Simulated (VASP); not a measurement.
**Ru: single point with r2SCAN**

Crystal: Ru.

```xyz
2
Lattice="2.7059 0.0000 0.0000 -1.3530 2.3434 0.0000 0.0000 0.0000 4.2579" Properties=species:S:1:pos:R:3 pbc="T T T"
Ru    0.0000    1.5623    1.0645
Ru    1.3530    0.7811    3.1934
```

- Program: VASP 6.6.1
- Task: single point
- Functional: r2SCAN
- Potentials or basis: VASP PAW PBE potentials, release 64 (Ru_sv)
- Cutoff: 620 eV
- k mesh: 13 × 13 × 8
- Occupations: fermi-dirac, width 0.01 eV
- Spin: no spin polarisation

* Pressure: -0.1 GPa
* Band gap on the k mesh: zero (bands 16 and 17 overlap by 3.25 eV)

Stress tensor (GPa, compression positive):
```
 0.06  0.00  0.00
 0.00  0.06  0.00
 0.00  0.00 -0.39
```

Levels at points of the mesh, in eV from the Fermi level:
```tsv
k point	band 12	band 13	band 14	band 15	band 16	band 17	band 18	band 19	band 20	band 21
(0.00, 0.00, 0.00)	-2.78	-2.53	-2.06	-2.06	-1.57	-1.57	1.19	1.19	1.37	10.88
(0.00, 0.00, 0.50)	-2.97	-2.97	-2.97	-2.86	-2.86	0.52	0.52	0.52	0.52	15.01
```

It took 3.4 min on 1 thread of Intel(R) Xeon(R) Platinum 8259CL CPU @ 2.50GHz (Skylake/Cascade Lake) (shared host), peak memory 0.2 GiB.

Caveat: the PAW data sets were made with another functional, which shifts forces and pressure a little.
